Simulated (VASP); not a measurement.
# MgS (I4/mmm) in VASP: electric field gradients with PBEsol

Aim: the electric field gradients of MgS with PBEsol.

Program: VASP 6.6.1. These are calculated values, not measurements. Logs are shortened: lines on timing, memory, paths and dates and some standing lists are left out, and cuts for length are marked.

### Step 1. The cell of the first run

The structure is tetragonal, space group I4/mmm (No. 139). The conventional cell has a = 3.753 Å, b = 3.753 Å, c = 5.203 Å, α = 90.00°, β = 90.00°, γ = 90.00°. Mg (site symmetry 4/mmm) has 6 S at 2.60 to 2.65 Å within 3.4 Å. S (site symmetry 4/mmm) has 6 Mg at 2.60 to 2.65 Å within 3.4 Å.

### Step 2. Electric field gradients, PBEsol (equal xx and yy strain of +2 %)

INCAR reads:

```
PREC = Accurate
ENCUT = 520
EDIFF = 1E-8
ISMEAR = -1
SIGMA = 0.03
LREAL = F
LASPH = T
NELM = 120
ALGO = Normal
ISIF = 2
LWAVE = F
LCHARG = F
GGA = PS
LEFG = T
NBANDS = 11
GGA_COMPAT = F
```

KPOINTS reads:

```
Automatic mesh
0
Gamma
  10 10 10
```

POSCAR reads:

```
MgS
1.0
    0.0000000000      2.6536830000      2.6016500000
    2.6536830000      0.0000000000      2.6016500000
    2.6536830000      2.6536830000      0.0000000000
Mg S
1 1
Direct
    0.0000000000      0.0000000000      0.0000000000
    0.5000000000      0.5000000000      0.5000000000
```

Potentials or basis: VASP PAW PBE potentials, release 64 (Mg, S).

Run with:

```console
$ cat potpaw_PBE.64/Mg/POTCAR potpaw_PBE.64/S/POTCAR > POTCAR
$ mpirun -np 1 vasp_std > vasp.out
```

OUTCAR:

```text
PREC = Accurate
   ENCUT = 520
   EDIFF = 1E-8
   ISMEAR = -1
   LREAL = F
   LASPH = T
   NELM = 120
   ISIF = 2
   GGA = PS

 ion  position               nearest neighbor table
   1  0.000  0.000  0.000-   2 2.60   2 2.60   2 2.65   2 2.65   2 2.65   2 2.65
   2  0.500  0.500  0.500-   1 2.60   1 2.60   1 2.65   1 2.65   1 2.65   1 2.65

  LATTYP: Found a body centered tetragonal cell.
 ALAT       =     3.7528744888
 C/A-ratio  =     1.3864838847

  Lattice vectors:

 A1 = (   0.0000000000,  -2.6536830000,  -2.6016500000)
 A2 = (   0.0000000000,   2.6536830000,  -2.6016500000)
 A3 = (   2.6536830000,   0.0000000000,   2.6016500000)

Analysis of symmetry for initial positions (statically):
=====================================================================
 Subroutine PRICEL returns:
 Original cell was already a primitive cell.

 Routine SETGRP: Setting up the symmetry group for a
 body centered tetragonal supercell.

 Subroutine GETGRP returns: Found 16 space group operations
 (whereof 16 operations were pure point group operations)
 out of a pool of 16 trial point group operations.

The static configuration has the point symmetry D_4h.

Analysis of symmetry for dynamics (positions and initial velocities):
=====================================================================
 Subroutine PRICEL returns:
 Original cell was already a primitive cell.

 Routine SETGRP: Setting up the symmetry group for a
 body centered tetragonal supercell.

 Subroutine GETGRP returns: Found 16 space group operations
 (whereof 16 operations were pure point group operations)
 out of a pool of 16 trial point group operations.

The dynamic configuration has the point symmetry D_4h.

 Subroutine INISYM returns: Found 16 space group operations
 (whereof 16 operations are pure point group operations),
 and found     1 'primitive' translations

----------------------------------------------------------------------------------------

                                     Primitive cell

  volume of cell :      36.6418

  direct lattice vectors                    reciprocal lattice vectors
[... 130 lines left out ...]
  free energy    TOTEN  =        -9.04884700 eV

  energy without entropy =       -9.04884700  energy(sigma->0) =       -9.04884700

 E-fermi :   4.0066     XC(G=0):  -9.6734

 val. band max:        3.3576856975   @ k =   0.0000   0.0000   0.0000
 cond. band min:       5.8915398624   @ k =   0.5000   0.5000   0.0000
 fundamental gap:      2.5338541649
 Fermi energy:         4.0066109365

 k-point     1 :       0.0000    0.0000    0.0000
  band No.  band energies     occupation
      1      -9.1347      2.00000
      2       3.2678      2.00000
      3       3.3577      2.00000
      4       3.3577      2.00000
      5       6.6212      0.00000
      6      11.1400      0.00000
      7      11.1400      0.00000
      8      11.3390      0.00000
      9      13.4589      0.00000
     10      13.7237      0.00000
     11      15.5327      0.00000
[... 309 lines left out ...]
 k-point    24 :       0.4000    0.3000    0.0000
  band No.  band energies     occupation
      1      -7.8940      2.00000
      2      -0.1930      2.00000
      3       1.7360      2.00000
      4       1.9745      2.00000
      5       7.0856      0.00000
      6       8.4558      0.00000
      7      12.4918      0.00000
      8      13.5438      0.00000
      9      14.9612      0.00000
     10      16.3642      0.00000
     11      19.7442      0.00000

 [... further k-points ...]

------------------------ aborting loop because EDIFF is reached ----------------------------------------

  FORCE on cell =-STRESS in cart. coord.  units (eV):
  Direction    XX          YY          ZZ          XY          YZ          ZX
  --------------------------------------------------------------------------------------
  -------------------------------------------------------------------------------------
  Total       -0.9955134     -0.9955134     -0.6100024      0.0000000      0.0000000      0.0000000
  in kB      -43.5292063    -43.5292063    -26.6725881      0.0000000      0.0000000      0.0000000
  external PRESSURE =     -37.9103336 kB  Pullay stress =       0.0000000 kB

 VOLUME and BASIS-vectors are now :
 -----------------------------------------------------------------------------
  energy-cutoff  :      520.00
  volume of cell :       36.64
      direct lattice vectors                 reciprocal lattice vectors
     0.000000000  2.653683000  2.601650000    -0.188417381  0.188417381  0.192185728
     2.653683000  0.000000000  2.601650000     0.188417381 -0.188417381  0.192185728
     2.653683000  2.653683000  0.000000000     0.188417381  0.188417381 -0.192185728

 POSITION                                       TOTAL-FORCE (eV/Angst)
 -----------------------------------------------------------------------------------
      0.00000      0.00000      0.00000        -0.000000      0.000000      0.000000
      2.65368      2.65368      2.60165         0.000000     -0.000000      0.000000
 -----------------------------------------------------------------------------------
    total drift:                                0.000000      0.000000      0.000000

  FREE ENERGIE OF THE ION-ELECTRON SYSTEM (eV)
  ---------------------------------------------------
  free  energy   TOTEN  =        -9.0488470044 eV

  energy  without entropy=       -9.0488470044  energy(sigma->0) =       -9.04884700

 Electric field gradients (V/A^2)
---------------------------------------------------------------------
 ion       V_xx      V_yy      V_zz      V_xy      V_xz      V_yz
---------------------------------------------------------------------
   1       1.548     1.548    -3.097    -0.000    -0.000    -0.000
   2       0.549     0.549    -1.097    -0.000    -0.001    -0.001
---------------------------------------------------------------------

 Electric field gradients after diagonalization (V/A^2)
 (convention: |V_zz| > |V_xx| > |V_yy|)
----------------------------------------------------------------------
 ion       V_xx      V_yy      V_zz     asymmetry (V_yy - V_xx)/ V_zz
----------------------------------------------------------------------
   1       1.548     1.548    -3.097       0.000
   2       0.549     0.548    -1.097       0.001
----------------------------------------------------------------------

           NMR quadrupolar parameters

 Cq : quadrupolar parameter    Cq=e*Q*V_zz/h
 eta: asymmetry parameters     (V_yy - V_xx)/ V_zz
 Q  : nuclear electric quadrupole moment in mb (millibarn)
----------------------------------------------------------------------
 ion       Cq(MHz)       eta       Q (mb)
----------------------------------------------------------------------
   1      -0.007       0.000       1.000
   2      -0.003       0.001       1.000
----------------------------------------------------------------------
```

OSZICAR:

```text
N       E                     dE             d eps       ncg     rms          rms(c)
DAV:   1     0.213747593988E+02    0.21375E+02   -0.34877E+03  2308   0.588E+02
DAV:   2    -0.800927236189E+01   -0.29384E+02   -0.27986E+02  2856   0.995E+01
DAV:   3    -0.942545346262E+01   -0.14162E+01   -0.14136E+01  2801   0.231E+01
DAV:   4    -0.943442078232E+01   -0.89673E-02   -0.89664E-02  2672   0.214E+00
DAV:   5    -0.943449942987E+01   -0.78648E-04   -0.78647E-04  2806   0.200E-01    0.395E+00
DAV:   6    -0.909370949993E+01    0.34079E+00   -0.74544E-01  2582   0.329E+00    0.296E+00
DAV:   7    -0.905222445613E+01    0.41485E-01   -0.18360E-01  2728   0.178E+00    0.186E+00
DAV:   8    -0.904910497644E+01    0.31195E-02   -0.11347E-02  2499   0.612E-01    0.731E-01
DAV:   9    -0.904886083667E+01    0.24414E-03   -0.55717E-04  2619   0.129E-01    0.327E-01
DAV:  10    -0.904884602680E+01    0.14810E-04   -0.15139E-04  2643   0.543E-02    0.240E-02
DAV:  11    -0.904884730614E+01   -0.12793E-05   -0.20302E-06  2778   0.878E-03    0.177E-02
DAV:  12    -0.904884714465E+01    0.16149E-06   -0.11855E-07  2705   0.190E-03    0.659E-03
DAV:  13    -0.904884699987E+01    0.14478E-06   -0.13496E-07  2667   0.156E-03    0.145E-04
DAV:  14    -0.904884700444E+01   -0.45749E-08   -0.15144E-09  1506   0.257E-04
   1 F= -.90488470E+01 E0= -.90488470E+01  d E =-.223144E-11
```

Wall time 34 s (1 thread of Intel Xeon 8481C, shared host); peak memory 0.18 GiB.

Results:

```yaml
Free_energy: -9.0488 eV
Pressure: -3.8 GPa
Band_gap_on_the_k_mesh: 2.53 eV (least direct gap 3.26 eV)
Largest_electric_field_gradient_by_atom: Mg -3.1; S -1.1 V/Å²
```

Stress tensor (GPa, compression positive):
```
-4.35  0.00  0.00
 0.00 -4.35  0.00
 0.00  0.00 -2.67
```

Levels at points of the mesh, in eV from the valence-band top:
```
           k point  band 2  band 3  band 4  band 5  band 6  band 7
(0.00, 0.00, 0.00)   -0.09    0.00    0.00    3.26    7.78    7.78
(0.50, 0.00, 0.00)   -4.72   -0.61   -0.56    4.31    6.65    6.86
(0.50, 0.50, 0.00)   -4.07   -1.71   -1.71    2.53    4.28   11.59
(0.50, 0.00, 0.50)   -4.09   -1.71   -1.54    2.63    4.35   11.39
```

Electric field gradients, principal values (V/Å²):
```
atom  least  middle  greatest (by size)
1 Mg  1.548   1.548              -3.097
 2 S  0.548   0.549              -1.097
```

Caveat: the cell differs from its parent crystal (equal xx and yy strain of +2 %); the cell stands under tension; without QUAD_EFG the Cq values of the log hold for a quadrupole moment of 1 mb, not for the nuclei; the PAW data sets were made with another functional, which shifts forces and pressure a little. A k mesh can miss the band edges.
